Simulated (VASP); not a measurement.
# H2RuCl (P4/nmm) in VASP: a series of runs

H2RuCl is run at these levels: PBE; tasks: single point.

All numbers are computed with VASP 6.6.1; they aren't measurements. Logs are shortened: lines on timing, memory, paths and dates and some standing lists are left out, and cuts for length are marked.

## Step 1: The cell of the first run

Symmetry: P4/nmm, No. 129, tetragonal system. Conventional cell: a = 3.539 Å, b = 3.539 Å, c = 11.509 Å, α = 90.00°, β = 90.00°, γ = 90.00°. H (site symmetry 4mm) has 4 Ru at 1.97 Å within 2.6 Å. H (site symmetry 4mm) has 1 Cl at 1.30 Å within 1.7 Å. Ru (site symmetry -4m2) has 4 H at 1.97 Å and 4 Ru at 2.50 Å within 2.6 Å. Within 1.7 Å of Cl (site symmetry 4mm) lie 1 H at 1.30 Å.

The cell was generated, and may not be a known phase.

## Step 2: Single point, PBE

File INCAR:

```
PREC = Accurate
ENCUT = 520
EDIFF = 1E-6
ISMEAR = 0
SIGMA = 0.1
LREAL = False
LASPH = True
NELM = 100
ALGO = Normal
ISIF = 2
LWAVE = False
LCHARG = False
GGA = PE
NBANDS = 33
```

File KPOINTS:

```
Automatic mesh
0
Gamma
  10 10 4
```

File POSCAR:

```
H2RuCl
1.0
    3.5385144484      0.0000000000      0.0000000000
    0.0000000000      3.5385144484      0.0000000000
    0.0000000000      0.0000000000     11.5091251355
H Ru Cl
4 2 2
Direct
    0.0000000000      0.5000000000      0.0762582321
    0.5000000000      0.0000000000      0.9237417679
    0.0000000000      0.5000000000      0.5108523530
    0.5000000000      0.0000000000      0.4891476470
    0.0000000000      0.0000000000      0.0000000000
    0.5000000000      0.5000000000      0.0000000000
    0.0000000000      0.5000000000      0.6235079140
    0.5000000000      0.0000000000      0.3764920860
```

Potentials or basis: VASP PAW PBE potentials, release 64 (H, Ru_pv, Cl).

Started as:

```console
$ cat potpaw_PBE.64/H/POTCAR potpaw_PBE.64/Ru_pv/POTCAR potpaw_PBE.64/Cl/POTCAR > POTCAR
$ mpirun -np 1 vasp_std > vasp.out
```

OUTCAR:

```text
PREC = Accurate
   ENCUT = 520
   EDIFF = 1E-6
   ISMEAR = 0
   LREAL = False
   LASPH = True
   NELM = 100
   ISIF = 2
   GGA = PE

 ion  position               nearest neighbor table
   1  0.000  0.500  0.076-   5 1.97   6 1.97   5 1.97   6 1.97
   2  0.500  0.000  0.924-   5 1.97   6 1.97   6 1.97   5 1.97
   3  0.000  0.500  0.511-   7 1.30
   4  0.500  0.000  0.489-   8 1.30
   5  0.000  0.000  0.000-   1 1.97   2 1.97   1 1.97   2 1.97   6 2.50   6 2.50   6 2.50   6 2.50

   6  0.500  0.500  0.000-   1 1.97   2 1.97   2 1.97   1 1.97   5 2.50   5 2.50   5 2.50   5 2.50

   7  0.000  0.500  0.624-   3 1.30
   8  0.500  0.000  0.376-   4 1.30

  LATTYP: Found a simple tetragonal cell.
 ALAT       =     3.5385144484
 C/A-ratio  =     3.2525302082

  Lattice vectors:

 A1 = (   3.5385144484,   0.0000000000,   0.0000000000)
 A2 = (   0.0000000000,   3.5385144484,   0.0000000000)
 A3 = (   0.0000000000,   0.0000000000,  11.5091251355)

Analysis of symmetry for initial positions (statically):
=====================================================================
 Subroutine PRICEL returns:
 Original cell was already a primitive cell.

 Routine SETGRP: Setting up the symmetry group for a
 simple tetragonal supercell.

 Subroutine GETGRP returns: Found 16 space group operations
 (whereof  8 operations were pure point group operations)
 out of a pool of 16 trial point group operations.

The static configuration has the point symmetry D_2d.
 The point group associated with its full space group is D_4h.

Analysis of symmetry for dynamics (positions and initial velocities):
=====================================================================
 Subroutine PRICEL returns:
 Original cell was already a primitive cell.

 Routine SETGRP: Setting up the symmetry group for a
 simple tetragonal supercell.

 Subroutine GETGRP returns: Found 16 space group operations
 (whereof  8 operations were pure point group operations)
 out of a pool of 16 trial point group operations.

The dynamic configuration has the point symmetry D_2d.
 The point group associated with its full space group is D_4h.

 Subroutine INISYM returns: Found 16 space group operations
 (whereof  8 operations are pure point group operations),
 and found     1 'primitive' translations

----------------------------------------------------------------------------------------

                                     Primitive cell

  volume of cell :     144.1067

  direct lattice vectors                    reciprocal lattice vectors
     3.538514448  0.000000000  0.000000000     0.282604470  0.000000000  0.000000000
     0.000000000  3.538514448  0.000000000     0.000000000  0.282604470  0.000000000
     0.000000000  0.000000000 11.509125135     0.000000000  0.000000000  0.086887577

  length of vectors
     3.538514448  3.538514448 11.509125135     0.282604470  0.282604470  0.086887577

  position of ions in fractional coordinates (direct lattice)
     0.000000000  0.500000000  0.076258232
     0.500000000  0.000000000  0.923741768
     0.000000000  0.500000000  0.510852353
     0.500000000  0.000000000  0.489147647
     0.000000000  0.000000000  0.000000000
     0.500000000  0.500000000  0.000000000
     0.000000000  0.500000000  0.623507914
     0.500000000  0.000000000  0.376492086

  ion indices of the primitive-cell ions
   primitive index   ion index
                 1           1
                 2           2
                 3           3
                 4           4
                 5           5
                 6           6
                 7           7
                 8           8

----------------------------------------------------------------------------------------

 KPOINTS: Automatic mesh

Automatic generation of k-mesh.
 Grid dimensions read from file:
 generate k-points for:   10   10    4

 Generating k-lattice:

  Cartesian coordinates                     Fractional coordinates (reciprocal lattice)
     0.028260447  0.000000000  0.000000000     0.100000000  0.000000000  0.000000000
     0.000000000  0.028260447  0.000000000     0.000000000  0.100000000  0.000000000
     0.000000000  0.000000000  0.021721894     0.000000000  0.000000000  0.250000000

  Length of vectors
     0.028260447  0.028260447  0.021721894

  Shift w.r.t. Gamma in fractional coordinates (k-lattice)
     0.000000000  0.000000000  0.000000000

 Subroutine IBZKPT returns following result:
 ===========================================

 Found     63 irreducible k-points:

 Following reciprocal coordinates:
            Coordinates               Weight
  0.000000  0.000000  0.000000      1.000000
  0.100000  0.000000  0.000000      4.000000
  0.200000  0.000000  0.000000      4.000000
  0.300000  0.000000  0.000000      4.000000
  0.400000  0.000000  0.000000      4.000000
  0.500000  0.000000  0.000000      2.000000
[... 16 lines left out ...]
  0.100000  0.000000  0.250000      8.000000
  0.200000  0.000000  0.250000      8.000000
 [... further k-points ...]
   k-points           NKPTS =     63   k-points in BZ     NKDIM =     63   number of bands    NBANDS=     33
   number of dos      NEDOS =    301   number of ions     NIONS =      8
   total plane-waves  NPLWV =  70560
   dimension x,y,z NGX =    28 NGY =   28 NGZ =   90
   dimension x,y,z NGXF=    56 NGYF=   56 NGZF=  180
   ions per type =               4   2   2
   NGX,Y,Z   is equivalent  to a cutoff of  13.15, 13.15, 13.00 a.u.
   NGXF,Y,Z  is equivalent  to a cutoff of  26.31, 26.31, 26.00 a.u.
 SYSTEM =  unknown system
   PREC   = accura    normal or accurate (medium, high low for compatibility)
   ISTART =      0    job   : 0-new  1-cont  2-samecut
   ICHARG =      2    charge: 1-file 2-atom 10-const
   ISPIN  =      1    spin polarized calculation?
   LNONCOLLINEAR =      F non collinear calculations
   LSORBIT =      F    spin-orbit coupling
   LASPH  =      T    aspherical Exc in radial PAW
   ENCUT  =  520.0 eV  38.22 Ry    6.18 a.u.   6.58  6.58 21.40*2*pi/ulx,y,z
   NELM   =    100;   NELMIN=  2; NELMDL= -5     # of ELM steps
   EDIFF  = 0.1E-05   stopping-criterion for ELM
   LREAL  =      F    real-space projection
   EDIFFG = 0.1E-04   stopping-criterion for IOM
   NSW    =      0    number of steps for IOM
   IBRION =     -1    ionic relax: 0-MD 1-quasi-New 2-CG
   NFREE  =      0    steps in history (QN), initial steepest desc. (CG)
   ISIF   =      2    stress and relaxation
   ISYM   =      2    0-nonsym 1-usesym 2-fastsym
   POTIM  = 0.5000    time-step for ionic-motion
   TEBEG  =    0.0;   TEEND  =   0.0 temperature during run
   PSTRESS=    0.0 pullay stress
   NELECT =      46.0000    total number of electrons
   NUPDOWN=      -1.0000    fix difference up-down
   EMIN   =  10.00;   EMAX   =-10.00  energy-range for DOS
   EFERMI =   0.00;   METHOD = LEGACY
   ISMEAR =     0;   SIGMA  =   0.10  broadening in eV -4-tet -1-fermi 0-gaus
   EFERMI_NEDOS =   21; number of points for ismear=-14 and -15
   IALGO  =     38    algorithm
   IMIX   =      4    mixing-type and parameters
     AMIX     =   0.40;   BMIX     =  1.00
     AMIX_MAG =   1.60;   BMIX_MAG =  1.00
  volume/ion in A,a.u.               =      18.01       121.56
  Fermi-wavevector in a.u.,A,eV,Ry     =   1.118835  2.114291 17.031659  1.251792
  Thomas-Fermi vector in A             =   2.255469
   LORBIT       =      0    0 simple, 1 ext, 2 COOP (PROOUT), +10 PAW based schemes
   GGA     = PE    functional components
   LHFCALC =     F    Hartree Fock is set to
   AEXX    =    0.0000 exact exchange contribution
   IVDW    =     0    specifies the selected vdW correction
   LEPSILON=     F    determine dielectric tensor
   LRPA    =     F    only Hartree local field effects (RPA)
 non-spin polarized calculation
 Gauss-broadening in eV      SIGMA  =   0.10
  energy-cutoff  :      520.00
  volume of cell :      144.11
 maximum number of plane-waves:      3922
 NGX is ok and might be reduce to    28

 number of electron      46.0000016 magnetization

 Free energy of the ion-electron system (eV)
  ---------------------------------------------------
  ext. energy  EPLUGINS =         0.00000000
  ---------------------------------------------------
  free energy    TOTEN  =       -33.19441554 eV

  energy without entropy =      -33.17413096  energy(sigma->0) =      -33.18427325

 E-fermi :   1.1732     XC(G=0):  -7.9307

 val. band max:        1.1702152048   @ k =   0.3000   0.3000   0.5000
 cond. band min:       1.1819675577   @ k =   0.3000   0.1000   0.0000
 fundamental gap:      0.0117523530
 Fermi energy:         1.1731840055

 k-point     1 :       0.0000    0.0000    0.0000
  band No.  band energies     occupation
      1     -42.0438      2.00000
      2     -42.0438      2.00000
      3     -41.3171      2.00000
      4     -41.1116      2.00000
      5     -41.1116      2.00000
      6     -41.0744      2.00000
[... 25 lines left out ...]
     32       8.9019      0.00000
     33       8.9019      0.00000

 k-point     2 :       0.1000    0.0000    0.0000
  band No.  band energies     occupation
      1     -42.0250      2.00000
      2     -42.0221      2.00000
      3     -41.3109      2.00000
      4     -41.1388      2.00000
      5     -41.1356      2.00000
      6     -41.0801      2.00000
[... 25 lines left out ...]
     32       8.8899      0.00000
     33       9.1969      0.00000
[... 754 lines left out ...]
     32       9.0165      0.00000
     33       9.2497      0.00000

 k-point    24 :       0.2000    0.0000    0.2500
  band No.  band energies     occupation
      1     -41.9692      2.00000
      2     -41.9589      2.00000
      3     -41.2931      2.00000
      4     -41.2163      2.00000
      5     -41.2050      2.00000
      6     -41.0968      2.00000
[... 25 lines left out ...]
     32       9.1137      0.00000
     33       9.3469      0.00000

 [... further k-points ...]
[... 5 lines left out ...]
  --------------------------------------------------------------------------------------
  -------------------------------------------------------------------------------------
  Total       -0.0789999     -0.0789999     -0.3909507      0.0000000      0.0000000      0.0000000
  in kB       -0.8783203     -0.8783203     -4.3465861      0.0000000      0.0000000      0.0000000
  external PRESSURE =      -2.0344089 kB  Pullay stress =       0.0000000 kB

 VOLUME and BASIS-vectors are now :
 -----------------------------------------------------------------------------
  energy-cutoff  :      520.00
  volume of cell :      144.11
      direct lattice vectors                 reciprocal lattice vectors
     3.538514448  0.000000000  0.000000000     0.282604470  0.000000000  0.000000000
     0.000000000  3.538514448  0.000000000     0.000000000  0.282604470  0.000000000
     0.000000000  0.000000000 11.509125135     0.000000000  0.000000000  0.086887577

 POSITION                                       TOTAL-FORCE (eV/Angst)
 -----------------------------------------------------------------------------------
      0.00000      1.76926      0.87767         0.000000      0.000000     -0.002216
      1.76926      0.00000     10.63146         0.000000     -0.000000      0.002216
      0.00000      1.76926      5.87946         0.000000      0.000000      0.120392
      1.76926      0.00000      5.62966         0.000000     -0.000000     -0.120392
      0.00000      0.00000      0.00000         0.000000     -0.000000      0.000000
      1.76926      1.76926      0.00000        -0.000000      0.000000      0.000000
      0.00000      1.76926      7.17603         0.000000      0.000000     -0.115541
      1.76926      0.00000      4.33309         0.000000     -0.000000      0.115541
 -----------------------------------------------------------------------------------
    total drift:                                0.000000      0.000000     -0.000000

  FREE ENERGIE OF THE ION-ELECTRON SYSTEM (eV)
  ---------------------------------------------------
  free  energy   TOTEN  =       -33.1944155387 eV

  energy  without entropy=      -33.1741309588  energy(sigma->0) =      -33.18427325
```

Wall time 3.7 min (1 thread of Intel Xeon Platinum 8488C (Sapphire Rapids), shared host); peak memory 0.42 GiB.

Results:

```
Free energy            : -33.1944 eV
Pressure               : -0.2 GPa
Largest force          : 0.120 eV/Å
Band gap on the k mesh : zero (bands 23 and 24 overlap by 1.63 eV)
```

Forces on the atoms (eV/Å):
```
H    0.000  0.000 -0.002
H    0.000  0.000  0.002
H    0.000  0.000  0.120
H    0.000  0.000 -0.120
Ru   0.000  0.000  0.000
Ru   0.000  0.000  0.000
Cl   0.000  0.000 -0.116
Cl   0.000  0.000  0.116
```

Levels at points of the mesh, in eV from the Fermi level:
```tsv
k point	band 19	band 20	band 21	band 22	band 23	band 24	band 25	band 26	band 27	band 28
(0.00, 0.00, 0.00)	-1.84	-1.84	-1.13	0.45	0.54	0.54	1.71	3.71	3.91	3.95
(0.50, 0.00, 0.00)	-1.86	-1.86	-1.21	-1.21	-1.05	-1.05	-0.09	-0.09	4.43	4.43
(0.50, 0.50, 0.00)	-1.18	-1.18	-0.97	-0.97	-0.37	-0.37	1.00	1.00	4.67	4.67
(0.00, 0.00, 0.50)	-1.84	-1.84	-1.15	0.45	0.54	0.54	1.71	3.71	3.89	4.06
(0.50, 0.00, 0.50)	-1.86	-1.86	-1.21	-1.21	-1.05	-1.05	-0.09	-0.09	4.58	4.58
(0.50, 0.50, 0.50)	-1.18	-1.18	-0.97	-0.97	-0.37	-0.37	1.00	1.00	4.65	4.65
```

## Step 3: Single point, PBE, collinear spin, antiferromagnetic start

This run uses another cell than the first one, of 11.66 Å³/atom.

File INCAR:

```
PREC = Accurate
ENCUT = 520
EDIFF = 1E-7
ISMEAR = 0
SIGMA = 0.1
LREAL = F
LASPH = T
NELM = 150
ALGO = Normal
ISIF = 2
LWAVE = F
LCHARG = F
ISPIN = 2
MAGMOM = 0 0 0 0 1 -1 0 0
LORBIT = 11
LMAXMIX = 4
GGA = PE
NBANDS = 37
```

File KPOINTS:

```
regular mesh
0
Gamma
  6 6 2
```

File POSCAR:

```
H2RuCl
1.0
    3.5136827500      0.0000000000      0.0000000000
    0.0000000000      3.5136827500      0.0000000000
    0.0000000000      0.0000000000      7.5541712200
H Ru Cl
4 2 2
Direct
    0.0000000000      0.5000000000      0.1639490000
    0.5000000000      0.0000000000      0.8360510000
    0.0000000000      0.5000000000      0.3535119900
    0.5000000000      0.0000000000      0.6464880100
    0.0000000000      0.0000000000      0.0000000000
    0.5000000000      0.5000000000      0.0000000000
    0.0000000000      0.5000000000      0.6572020100
    0.5000000000      0.0000000000      0.3427979900
```

Potentials or basis: VASP PAW PBE potentials, release 64 (H, Ru_pv, Cl).

Started as:

```console
$ cat potpaw_PBE.64/H/POTCAR potpaw_PBE.64/Ru_pv/POTCAR potpaw_PBE.64/Cl/POTCAR > POTCAR
$ mpirun -np 1 vasp_std > vasp.out
```

Wall time 2.1 min (1 thread of Intel Xeon Platinum 8488C (Sapphire Rapids), shared host); peak memory 0.28 GiB.

The run converged. Its results:

```yaml
Free_energy: -27.7739 eV
Pressure: -3.0 GPa
Largest_force: 0.277 eV/Å
Band_gap_on_the_k_mesh: zero (filled and empty bands overlap)
Net_moment: 0.00 μB per cell
Valence_electrons_inside_the_program's_atomic_spheres: H 0.46, 0.33 (each value once); Ru 12.57; Cl 5.01
```

Forces on the atoms (eV/Å):
```
H    0.000  0.000  0.035
H    0.000  0.000 -0.035
H    0.000  0.000 -0.258
H    0.000  0.000  0.258
Ru   0.000  0.000  0.000
Ru   0.000  0.000  0.000
Cl   0.000  0.000 -0.277
Cl   0.000  0.000  0.277
```

Stress tensor (GPa, compression positive):
```
-0.43  0.00  0.00
 0.00 -0.43  0.00
 0.00  0.00 -8.20
```

Levels at points of the mesh, in eV from the Fermi level:
Spin up:
```
           k point  band 19  band 20  band 21  band 22  band 23  band 24  band 25  band 26
(0.00, 0.00, 0.00)    -1.16    -1.16    -0.62     0.11     0.41     0.41     1.13     1.56
(0.50, 0.00, 0.00)    -1.93    -1.93    -1.01    -1.01    -0.76    -0.76     0.38     0.38
(0.50, 0.50, 0.00)    -2.12    -2.12    -0.95    -0.95    -0.22    -0.22     0.88     0.88
(0.00, 0.00, 0.50)    -1.65    -1.65    -1.32    -0.43     0.12     0.42     0.42     1.73
(0.50, 0.00, 0.50)    -1.37    -1.37    -0.99    -0.99    -0.86    -0.86     0.30     0.30
(0.50, 0.50, 0.50)    -0.95    -0.95    -0.27    -0.27     0.14     0.14     0.49     0.49
```
Spin down:
```tsv
k point	band 19	band 20	band 21	band 22	band 23	band 24	band 25	band 26
(0.00, 0.00, 0.00)	-1.16	-1.16	-0.62	0.11	0.41	0.41	1.13	1.56
(0.50, 0.00, 0.00)	-1.93	-1.93	-1.01	-1.01	-0.76	-0.76	0.38	0.38
(0.50, 0.50, 0.00)	-2.12	-2.12	-0.95	-0.95	-0.22	-0.22	0.88	0.88
(0.00, 0.00, 0.50)	-1.65	-1.65	-1.32	-0.43	0.12	0.42	0.42	1.73
(0.50, 0.00, 0.50)	-1.37	-1.37	-0.99	-0.99	-0.86	-0.86	0.30	0.30
(0.50, 0.50, 0.50)	-0.95	-0.95	-0.27	-0.27	0.14	0.14	0.49	0.49
```

Caveat: the k points lie up to 0.42 Å⁻¹ apart, too coarse for converged energies and pressures of a metal.

(Continued in part 2 of 2.)
